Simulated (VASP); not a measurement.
A run of VASP 6.6.1 is set up as follows.

Contents of INCAR:

```
ALGO = Normal ; EDIFF = 1E-8
ENCUT = 520 ; GGA = PS
ISIF = 2 ; ISMEAR = -1
LASPH = True ; LCHARG = False
LEFG = True ; LREAL = False
LWAVE = False ; NBANDS = 12
NELM = 100 ; PREC = Accurate
SIGMA = 0.03
```

Contents of KPOINTS:

```
k-points
0
Gamma
  14 14 14
```

Contents of POSCAR:

```
Au
1.0
    0.0000000000      2.0782666844      2.0782666844
    2.0782666844      0.0000000000      2.0782666844
    2.0782666844      2.0782666844      0.0000000000
Au
1
Direct
    0.0000000000      0.0000000000      0.0000000000
```

Potentials or basis: VASP PAW PBE potentials, release 64 (Au).

The run is started by

```bash
$ cat potpaw_PBE.64/Au/POTCAR > POTCAR
$ mpirun -np 1 vasp_std > vasp.out
```

Question: Predict the band gap on the k mesh.

Answer: Zero (an odd number of electrons rules out a gap without spin polarisation).

Question: Estimate the pressure.

Answer: -8.4 GPa.

Caveat: the cell stands under tension; the PAW data sets were made with another functional, which shifts forces and pressure a little; spin-orbit coupling is left out, which moves the levels of the heavy elements.

Cost: the VASP run behind this took 12 s of wall time on one MPI rank of Intel Xeon 8259CL. The host was shared, so the time is rough.
